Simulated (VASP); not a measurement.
# La (P6_3/mmc) in VASP: notebook

Runs on La. Level: PBE. Tasks: single point.

Everything below comes from runs of VASP 6.6.1. Logs are shortened: lines on timing, memory, paths and dates and some standing lists are left out, and cuts for length are marked.

## (1) The cell of the first run

The structure is hexagonal, space group P6_3/mmc (No. 194). Conventional cell: a = 3.773 Å, b = 3.773 Å, c = 12.113 Å, α = 90.00°, β = 90.00°, γ = 120.00°. La (site symmetry -3m) has 12 La at 3.73 to 3.77 Å within 4.9 Å. Within 4.9 Å of La (site symmetry -6m2) lie 12 La at 3.73 to 3.77 Å.

## (2) Single point, PBE

The input, INCAR:

```
SYSTEM = La
ALGO = Normal
EDIFF = 1E-7
ENCUT = 520
GGA = PE
ISIF = 2
ISMEAR = -1
LASPH = .TRUE.
LCHARG = .FALSE.
LREAL = .FALSE.
LWAVE = .FALSE.
NBANDS = 30
NELM = 80
PREC = Accurate
SIGMA = 0.1
```

The input, KPOINTS:

```
k-points
0
G
  13 13 4
  0 0 0
```

The input, POSCAR:

```
La
1.0
    3.7726980145      0.0000000000      0.0000000000
   -1.8863490072      3.2672523214      0.0000000000
    0.0000000000      0.0000000000     12.1127038589
La
4
Direct
    0.0000000000      0.0000000000      0.0000000000
    0.0000000000      1.0000000000      0.5000000000
    0.3333333333      0.6666666667      0.7500000000
    0.6666666667      0.3333333333      0.2500000000
```

Potentials or basis: VASP PAW PBE potentials, release 64 (La).

Started as:

```
cat potpaw_PBE.64/La/POTCAR > POTCAR
mpirun -np 1 vasp_std > vasp.out
```

OUTCAR:

```text
SYSTEM = La
   EDIFF = 1E-7
   ENCUT = 520
   GGA = PE
   ISIF = 2
   ISMEAR = -1
   LASPH = .TRUE.
   LREAL = .FALSE.
   NELM = 80
   PREC = Accurate

 ion  position               nearest neighbor table
   1  0.000  0.000  0.000-
   2  0.000  0.000  0.500-
   3  0.333  0.667  0.750-
   4  0.667  0.333  0.250-

  LATTYP: Found a hexagonal cell.
 ALAT       =     3.7726980145
 C/A-ratio  =     3.2106211025

  Lattice vectors:

 A1 = (   3.7726980145,   0.0000000000,   0.0000000000)
 A2 = (  -1.8863490072,   3.2672523214,   0.0000000000)
 A3 = (   0.0000000000,   0.0000000000,  12.1127038589)

Analysis of symmetry for initial positions (statically):
=====================================================================
 Subroutine PRICEL returns:
 Original cell was already a primitive cell.

 Routine SETGRP: Setting up the symmetry group for a
 hexagonal supercell.

 Subroutine GETGRP returns: Found 24 space group operations
 (whereof 12 operations were pure point group operations)
 out of a pool of 24 trial point group operations.

The static configuration has the point symmetry D_3d.
 The point group associated with its full space group is D_6h.

Analysis of symmetry for dynamics (positions and initial velocities):
=====================================================================
 Subroutine PRICEL returns:
 Original cell was already a primitive cell.

 Routine SETGRP: Setting up the symmetry group for a
 hexagonal supercell.

 Subroutine GETGRP returns: Found 24 space group operations
 (whereof 12 operations were pure point group operations)
 out of a pool of 24 trial point group operations.

The dynamic configuration has the point symmetry D_3d.
 The point group associated with its full space group is D_6h.

 Subroutine INISYM returns: Found 24 space group operations
 (whereof 12 operations are pure point group operations),
 and found     1 'primitive' translations

----------------------------------------------------------------------------------------

                                     Primitive cell

  volume of cell :     149.3055
[... 85 lines left out ...]
   ISTART =      0    job   : 0-new  1-cont  2-samecut
   ICHARG =      2    charge: 1-file 2-atom 10-const
   ISPIN  =      1    spin polarized calculation?
   LNONCOLLINEAR =      F non collinear calculations
   LSORBIT =      F    spin-orbit coupling
   LASPH  =      T    aspherical Exc in radial PAW
   ENCUT  =  520.0 eV  38.22 Ry    6.18 a.u.   7.01  7.01 22.52*2*pi/ulx,y,z
   NELM   =     80;   NELMIN=  2; NELMDL= -5     # of ELM steps
   EDIFF  = 0.1E-06   stopping-criterion for ELM
   LREAL  =      F    real-space projection
   EDIFFG = 0.1E-05   stopping-criterion for IOM
   NSW    =      0    number of steps for IOM
   IBRION =     -1    ionic relax: 0-MD 1-quasi-New 2-CG
   NFREE  =      0    steps in history (QN), initial steepest desc. (CG)
   ISIF   =      2    stress and relaxation
   ISYM   =      2    0-nonsym 1-usesym 2-fastsym
   POTIM  = 0.5000    time-step for ionic-motion
   TEBEG  =    0.0;   TEEND  =   0.0 temperature during run
   PSTRESS=    0.0 pullay stress
   NELECT =      44.0000    total number of electrons
   NUPDOWN=      -1.0000    fix difference up-down
   EMIN   =  10.00;   EMAX   =-10.00  energy-range for DOS
   EFERMI =   0.00;   METHOD = LEGACY
   ISMEAR =    -1;   SIGMA  =   0.10  broadening in eV -4-tet -1-fermi 0-gaus
   EFERMI_NEDOS =   21; number of points for ismear=-14 and -15
   IALGO  =     38    algorithm
   IMIX   =      4    mixing-type and parameters
     AMIX     =   0.40;   BMIX     =  1.00
     AMIX_MAG =   1.60;   BMIX_MAG =  1.00
  volume/ion in A,a.u.               =      37.33       251.89
  Fermi-wavevector in a.u.,A,eV,Ry     =   1.089433  2.058729 16.148263  1.186864
  Thomas-Fermi vector in A             =   2.225636
   LORBIT       =      0    0 simple, 1 ext, 2 COOP (PROOUT), +10 PAW based schemes
   GGA     = PE    functional components
   LHFCALC =     F    Hartree Fock is set to
   AEXX    =    0.0000 exact exchange contribution
   IVDW    =     0    specifies the selected vdW correction
   LEPSILON=     F    determine dielectric tensor
   LRPA    =     F    only Hartree local field effects (RPA)
 non-spin polarized calculation
  energy-cutoff  :      520.00
  volume of cell :      149.31
 maximum number of plane-waves:      4045
 NGX is ok and might be reduce to    28

 number of electron      43.9999999 magnetization

 Free energy of the ion-electron system (eV)
  ---------------------------------------------------
  ext. energy  EPLUGINS =         0.00000000
  ---------------------------------------------------
  free energy    TOTEN  =       -19.65094803 eV

  energy without entropy =      -19.43059668  energy(sigma->0) =      -19.54077235

 E-fermi :   7.8234     XC(G=0):  -9.5400

 val. band max:        7.8144348775   @ k =   0.3077   0.3077   0.2500
 cond. band min:       7.8401238110   @ k =   0.1538   0.0769   0.2500
 fundamental gap:      0.0256889335
 Fermi energy:         7.8233842118

 k-point     1 :       0.0000    0.0000    0.0000
  band No.  band energies     occupation
      1     -25.0529      2.00000
      2     -24.9560      2.00000
      3     -24.9483      2.00000
      4     -24.8480      2.00000
      5      -9.4433      2.00000
      6      -8.7892      2.00000
[... 781 lines left out ...]
     29       9.3480      0.00000
     30       9.3834      0.00000

 [... further k-points ...]

------------------------ aborting loop because EDIFF is reached ----------------------------------------

  FORCE on cell =-STRESS in cart. coord.  units (eV):
  Direction    XX          YY          ZZ          XY          YZ          ZX
  --------------------------------------------------------------------------------------
  -------------------------------------------------------------------------------------
  Total        0.0062714      0.0062714      0.0620272      0.0000000      0.0000000      0.0000000
  in kB        0.0672977      0.0672977      0.6656059      0.0000000      0.0000000      0.0000000
  external PRESSURE =       0.2667337 kB  Pullay stress =       0.0000000 kB

 VOLUME and BASIS-vectors are now :
 -----------------------------------------------------------------------------
  energy-cutoff  :      520.00
  volume of cell :      149.31
      direct lattice vectors                 reciprocal lattice vectors
     3.772698014  0.000000000  0.000000000     0.265062297  0.153033788  0.000000000
    -1.886349007  3.267252321  0.000000000     0.000000000  0.306067577  0.000000000
     0.000000000  0.000000000 12.112703859     0.000000000  0.000000000  0.082557950

 POSITION                                       TOTAL-FORCE (eV/Angst)
 -----------------------------------------------------------------------------------
      0.00000      0.00000      0.00000        -0.000000     -0.000000      0.000000
      0.00000      0.00000      6.05635        -0.000000     -0.000000      0.000000
     -0.00000      2.17817      9.08453         0.000000      0.000000      0.000000
      1.88635      1.08908      3.02818        -0.000000      0.000000     -0.000000
 -----------------------------------------------------------------------------------
    total drift:                               -0.000000      0.000000      0.000000

  FREE ENERGIE OF THE ION-ELECTRON SYSTEM (eV)
  ---------------------------------------------------
  free  energy   TOTEN  =       -19.6509480299 eV

  energy  without entropy=      -19.4305966782  energy(sigma->0) =      -19.54077235
```

stdout:

```text
POSCAR found type information on POSCAR La
 POSCAR found :  1 types and       4 ions
 scaLAPACK will be used
 LDA part: xc-table for (Slater+PW92), standard interpolation
 POSCAR, INCAR and KPOINTS ok, starting setup
 FFT: planning ... GRIDC
 FFT: planning ... GRID_SOFT
 FFT: planning ... GRID
 WAVECAR not read
 entering main loop
```

Run time: 4.8 min. Hardware: 1 thread of Intel Xeon Platinum 8488C (Sapphire Rapids), shared host; peak memory 0.4 GiB.

Results:

```
Free energy            : -19.6509 eV
Pressure               : 0.0 GPa
Band gap on the k mesh : zero (bands 22 and 23 overlap by 1.08 eV)
```

Caveat: spin-orbit coupling is left out, which moves the levels of the heavy elements.

## (3) Single point, PBE

The input, INCAR:

```
SYSTEM = La
ALGO     = Normal         ! electronic algorithm
EDIFF    = 1E-7           ! SCF threshold, eV
ENCUT    = 520            ! plane-wave cutoff, eV
GGA      = PE             ! functional
ISIF     = 2              ! what is computed and relaxed
ISMEAR   = -1             ! smearing method
LASPH    = .True.         ! aspherical terms in the spheres
LCHARG   = .False.        ! write CHGCAR
LREAL    = .False.        ! projectors in reciprocal space
LWAVE    = .False.        ! write WAVECAR
NBANDS   = 30             ! bands
NELM     = 100            ! most SCF steps
PREC     = Accurate       ! precision mode
SIGMA    = 0.1            ! smearing width, eV
```

The input, KPOINTS:

```
k-points
0
Gamma
  14 14 4
  0 0 0
```

POSCAR is that of step 2.

Potentials or basis: VASP PAW PBE potentials, release 64 (La).

Started as:

```
cat potpaw_PBE.64/La/POTCAR > POTCAR
mpirun -np 1 vasp_std > vasp.out
```

It took 4.6 min on 1 thread of Intel Xeon Platinum 8488C (Sapphire Rapids), shared host; peak memory 0.42 GiB.

The run converged. Its results:

```yaml
Free_energy: -19.6510 eV
Pressure: 0.0 GPa
Band_gap_on_the_k_mesh: zero (bands 22 and 23 overlap by 1.08 eV)
```

Levels at points of the mesh, in eV from the Fermi level:
```csv
k point,band 18,band 19,band 20,band 21,band 22,band 23,band 24,band 25,band 26,band 27
"(0.00, 0.00, 0.00)",-1.87,-1.86,-1.74,0.51,0.63,1.24,1.25,1.29,1.31,1.32
"(0.50, 0.00, 0.00)",-1.81,-1.52,-1.05,-0.64,-0.28,-0.19,0.44,0.94,1.18,1.47
"(0.00, 0.00, 0.50)",-2.73,-1.67,-1.67,0.81,0.81,1.24,1.24,1.31,1.31,1.32
"(0.50, 0.00, 0.50)",-1.62,-1.38,-1.38,-1.05,-1.05,0.66,0.66,1.26,1.26,1.41
```

Caveat: spin-orbit coupling is left out, which moves the levels of the heavy elements.

## (4) Single point, PBE

The input, INCAR:

```
SYSTEM = La
PREC = Accurate ; ENCUT = 520
EDIFF = 1E-7 ; ISMEAR = -1
SIGMA = 0.1 ; LREAL = .False.
LASPH = .True. ; NELM = 100
ALGO = Normal ; ISIF = 2
LWAVE = .False. ; LCHARG = .False.
GGA = PE ; NBANDS = 30
```

The input, KPOINTS:

```
regular mesh
0
Gamma
  13 13 4
  0 0 0
```

The input, POSCAR:

```
La
1.0
    3.7726980745      0.0000000000      0.0000000000
   -1.8863490372      3.2672523733      0.0000000000
    0.0000000000      0.0000000000     12.1127039097
La
4
Direct
    0.0000000000      1.0000000000      1.0000000000
    0.0000000000      1.0000000000      0.5000000000
    0.3333333333      0.6666666667      0.7500000000
    0.6666666667      0.3333333333      0.2500000000
```

Started as:

```
cat potpaw_PBE.64/La/POTCAR > POTCAR
mpirun -np 1 vasp_std > vasp.out
```

It took 3.8 min on 1 thread of Intel Xeon Platinum 8488C (Sapphire Rapids), shared host; peak memory 0.4 GiB.

Results (log left out):

```
Free energy            : -19.6509 eV
Pressure               : 0.0 GPa
Band gap on the k mesh : zero (bands 22 and 23 overlap by 1.08 eV)
```

Levels at points of the mesh, in eV from the Fermi level:
```tsv
k point	band 19	band 20	band 21	band 22	band 23	band 24	band 25	band 26
(0.00, 0.00, 0.00)	-1.87	-1.74	0.51	0.63	1.24	1.25	1.28	1.31
(0.00, 0.00, 0.50)	-1.67	-1.67	0.81	0.81	1.23	1.23	1.31	1.31
```

Caveat: spin-orbit coupling is left out, which moves the levels of the heavy elements.

## (5) Single point, PBE (37.33 Å³/atom)

The input, INCAR:

```
  PREC = Accurate
  ENCUT = 520
  EDIFF = 1E-7
  ISMEAR = -1
  SIGMA = 0.1
  LREAL = False
  LASPH = True
  NELM = 60
  ALGO = Normal
  ISIF = 2
  LWAVE = False
  LCHARG = False
  GGA = PE
  NBANDS = 30
```

The input, KPOINTS:

```
regular mesh
0
Gamma
  13 13 4
```

POSCAR is that of step 4.

Potentials or basis: VASP PAW PBE potentials, release 64 (La).

Started as:

```
cat potpaw_PBE.64/La/POTCAR > POTCAR
mpirun -np 1 vasp_std > vasp.out
```

OUTCAR:

```text
PREC = Accurate
   ENCUT = 520
   EDIFF = 1E-7
   ISMEAR = -1
   LREAL = False
   LASPH = True
   NELM = 60
   ISIF = 2
   GGA = PE

 ion  position               nearest neighbor table
   1  0.000  0.000  0.000-
   2  0.000  0.000  0.500-
   3  0.333  0.667  0.750-
   4  0.667  0.333  0.250-

  LATTYP: Found a hexagonal cell.
[... 991 lines left out ...]

  FORCE on cell =-STRESS in cart. coord.  units (eV):
  Direction    XX          YY          ZZ          XY          YZ          ZX
  --------------------------------------------------------------------------------------
  -------------------------------------------------------------------------------------
  Total        0.0062704      0.0062704      0.0620267      0.0000000      0.0000000     -0.0000000
  in kB        0.0672866      0.0672866      0.6655999      0.0000000      0.0000000     -0.0000000
  external PRESSURE =       0.2667244 kB  Pullay stress =       0.0000000 kB

 VOLUME and BASIS-vectors are now :
 -----------------------------------------------------------------------------
  energy-cutoff  :      520.00
  volume of cell :      149.31
      direct lattice vectors                 reciprocal lattice vectors
     3.772698075  0.000000000  0.000000000     0.265062292  0.153033786  0.000000000
    -1.886349037  3.267252373  0.000000000     0.000000000  0.306067572  0.000000000
     0.000000000  0.000000000 12.112703910     0.000000000  0.000000000  0.082557950

 POSITION                                       TOTAL-FORCE (eV/Angst)
 -----------------------------------------------------------------------------------
      0.00000      0.00000      0.00000         0.000000      0.000000      0.000000
      0.00000      0.00000      6.05635         0.000000      0.000000      0.000000
     -0.00000      2.17817      9.08453         0.000000     -0.000000      0.000000
      1.88635      1.08908      3.02818        -0.000000      0.000000     -0.000000
 -----------------------------------------------------------------------------------
    total drift:                               -0.000000      0.000000      0.000000

  FREE ENERGIE OF THE ION-ELECTRON SYSTEM (eV)
  ---------------------------------------------------
  free  energy   TOTEN  =       -19.6509480304 eV

  energy  without entropy=      -19.4305966722  energy(sigma->0) =      -19.54077235
```

OSZICAR:

```text
N       E                     dE             d eps       ncg     rms          rms(c)
DAV:   1     0.572983412310E+03    0.57298E+03   -0.14705E+04  3780   0.200E+03
DAV:   2     0.113943971532E+03   -0.45904E+03   -0.44905E+03  5508   0.393E+02
DAV:   3    -0.365127452050E+01   -0.11760E+03   -0.11512E+03  6344   0.233E+02
DAV:   4    -0.173335224051E+02   -0.13682E+02   -0.13248E+02  7064   0.836E+01
DAV:   5    -0.193369179777E+02   -0.20034E+01   -0.19473E+01  7496   0.330E+01    0.497E+00
DAV:   6    -0.195984560878E+02   -0.26154E+00   -0.27951E+00  7496   0.130E+01    0.247E+00
DAV:   7    -0.196385794795E+02   -0.40123E-01   -0.42322E-01  7528   0.588E+00    0.660E-01
DAV:   8    -0.196485663116E+02   -0.99868E-02   -0.61933E-02  7520   0.212E+00    0.188E-01
DAV:   9    -0.196501552112E+02   -0.15889E-02   -0.83816E-03  7496   0.854E-01    0.129E-01
DAV:  10    -0.196509755520E+02   -0.82034E-03   -0.29132E-03  6976   0.460E-01    0.313E-02
DAV:  11    -0.196509536942E+02    0.21858E-04   -0.29857E-04  7392   0.162E-01    0.206E-02
DAV:  12    -0.196509461235E+02    0.75707E-05   -0.49419E-05  7192   0.573E-02    0.847E-03
DAV:  13    -0.196509492273E+02   -0.31038E-05   -0.10115E-05  7016   0.292E-02    0.149E-03
DAV:  14    -0.196509479326E+02    0.12947E-05   -0.13828E-06  5456   0.927E-03    0.514E-04
DAV:  15    -0.196509480304E+02   -0.97763E-07   -0.23848E-07  3968   0.522E-03
   1 F= -.19650948E+02 E0= -.19540772E+02  d E =-.220351E+00
```

stdout:

```text
POSCAR found type information on POSCAR La
 POSCAR found :  1 types and       4 ions
 scaLAPACK will be used
 LDA part: xc-table for (Slater+PW92), standard interpolation
 POSCAR, INCAR and KPOINTS ok, starting setup
 FFT: planning ... GRIDC
 FFT: planning ... GRID_SOFT
 FFT: planning ... GRID
 WAVECAR not read
 entering main loop
```

Run time: 3.8 min. Hardware: 1 thread of Intel Xeon Platinum 8488C (Sapphire Rapids), shared host; peak memory 0.4 GiB.

What came out:

* Free energy: -19.6509 eV
* Pressure: 0.0 GPa
* Band gap on the k mesh: zero (bands 22 and 23 overlap by 1.08 eV)

Levels at points of the mesh, in eV from the Fermi level:
```csv
k point,band 18,band 19,band 20,band 21,band 22,band 23,band 24,band 25,band 26,band 27
"(0.00, 0.00, 0.00)",-1.87,-1.87,-1.74,0.51,0.63,1.24,1.25,1.28,1.31,1.32
"(0.00, 0.00, 0.50)",-2.73,-1.67,-1.67,0.81,0.81,1.23,1.23,1.31,1.31,1.31
```

Caveat: spin-orbit coupling is left out, which moves the levels of the heavy elements.

## (6) Single point, PBE (38.82 Å³/atom)

This run uses another cell than the first one, of 38.82 Å³/atom.

The input, INCAR:

```
SYSTEM = La
ALGO = Normal ; EDIFF = 1E-7
ENCUT = 520 ; GGA = PE
ISIF = 2 ; ISMEAR = -1
LASPH = .TRUE. ; LCHARG = .FALSE.
LREAL = .FALSE. ; LWAVE = .FALSE.
NBANDS = 30 ; NELM = 100
PREC = Accurate ; SIGMA = 0.1
```

The input, KPOINTS:

```
k-points
0
G
  13 13 4
  0 0 0
```

The input, POSCAR:

```
La
1.0
    3.8223445319      0.0000000000      0.0000000000
   -1.9111722659      3.3102474667      0.0000000000
    0.0000000000      0.0000000000     12.2720998718
La
4
Direct
    0.0000000000      1.0000000000      1.0000000000
    0.0000000000      1.0000000000      0.5000000000
    0.3333333333      0.6666666667      0.7500000000
    0.6666666667      0.3333333333      0.2500000000
```

Potentials or basis: VASP PAW PBE potentials, release 64 (La).

Started as:

```
cat potpaw_PBE.64/La/POTCAR > POTCAR
mpirun -np 1 vasp_std > vasp.out
```

Wall time 4.8 min (1 thread of Intel Xeon Platinum 8488C (Sapphire Rapids), shared host); peak memory 0.41 GiB.

It converged, with:

- Free energy: -19.6349 eV
- Pressure: -0.9 GPa
- Band gap on the k mesh: zero (bands 22 and 23 overlap by 1.04 eV)

Levels at points of the mesh, in eV from the Fermi level:
```tsv
k point	band 19	band 20	band 21	band 22	band 23	band 24	band 25	band 26
(0.00, 0.00, 0.00)	-1.91	-1.69	0.48	0.60	1.23	1.23	1.26	1.28
(0.00, 0.00, 0.50)	-1.64	-1.64	0.81	0.81	1.15	1.15	1.29	1.29
```

Caveat: spin-orbit coupling is left out, which moves the levels of the heavy elements.

## (7) Overview

| cell | k mesh | gap on the mesh (eV) | pressure (GPa) |
| --- | --- | --- | --- |
| a = 3.773, b = 3.773, c = 12.113 Å, angles 90.0, 90.0, 120.0°, 4 atoms | 13 × 13 × 4 | none | 0.0 |
| a = 3.773, b = 3.773, c = 12.113 Å, angles 90.0, 90.0, 120.0°, 4 atoms | 14 × 14 × 4 | none | 0.0 |
| a = 3.822, b = 3.822, c = 12.272 Å, angles 90.0, 90.0, 120.0°, 4 atoms | 13 × 13 × 4 | none | -0.9 |

Alike in all rows: task single point; level PBE; potentials or basis VASP PAW PBE potentials, release 64 (La); no spin polarisation; cutoff (eV) 520; smearing fermi-dirac 0.1 eV.

Caveats: spin-orbit coupling is left out, which moves the levels of the heavy elements.

Total energies depend on the potentials used, so only differences within one code and one set of settings carry meaning.

The gap in the log of VASP goes by the Fermi energy; the results here count the filled bands.